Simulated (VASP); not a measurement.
A run of VASP 6.6.1:

File INCAR:

```
SYSTEM = Cu12N
  PREC = Accurate
  ENCUT = 520
  EDIFF = 1E-7
  ISMEAR = 0
  SIGMA = 0.1
  LREAL = .False.
  LASPH = .True.
  NELM = 60
  ALGO = Normal
  ISIF = 2
  LWAVE = .False.
  LCHARG = .True.
  LDIPOL = .True.
  IDIPOL = 3
  DIPOL = 0.5 0.5 0.315
  GGA = PE
  LELF = .True.
  LVHAR = .True.
  LVACPOTAV = .True.
  NBANDS = 80
```

Contents of KPOINTS:

```
Automatic mesh
0
Gamma
  5 5 1
  0 0 0
```

File POSCAR:

```
Cu12N
1.0
    5.1319544695      0.0000000000      0.0000000000
    0.0000000000      5.1319544695      0.0000000000
    0.0000000000      0.0000000000     19.0279314499
Cu N
12 1
Direct
    0.2500000000      0.2500000000      0.2102172803
    0.2500000000      0.7500000000      0.2102172803
    0.7500000000      0.2500000000      0.2102172803
    0.7500000000      0.7500000000      0.2102172803
    0.0000000000      0.0000000000      0.3029241295
    0.0000000000      0.5000000000      0.3029241295
    0.5000000000      0.0000000000      0.3029241295
    0.5000000000      0.5000000000      0.3029241295
    0.2500000000      0.2500000000      0.3956253190
    0.2500000000      0.7500000000      0.3956253190
    0.7500000000      0.2500000000      0.3956253190
    0.7500000000      0.7500000000      0.3956253190
    0.4166666667      0.4166666667      0.4564281949
```

Potentials or basis: VASP PAW PBE potentials, release 64 (Cu, N).

Run with:

```bash
$ cat potpaw_PBE.64/Cu/POTCAR potpaw_PBE.64/N/POTCAR > POTCAR
$ mpirun -np 1 vasp_std > vasp.out
```

Hardware: 1 thread of Intel(R) Xeon(R) Platinum 8488C (Sapphire Rapids), on a shared host.

Q: Estimate the wall time of this run.

A: Run time: 15 min on 1 thread of Intel(R) Xeon(R) Platinum 8488C (Sapphire Rapids) (shared host), peak memory 0.66 GiB. Counts: scf iterations 35, k points 9.
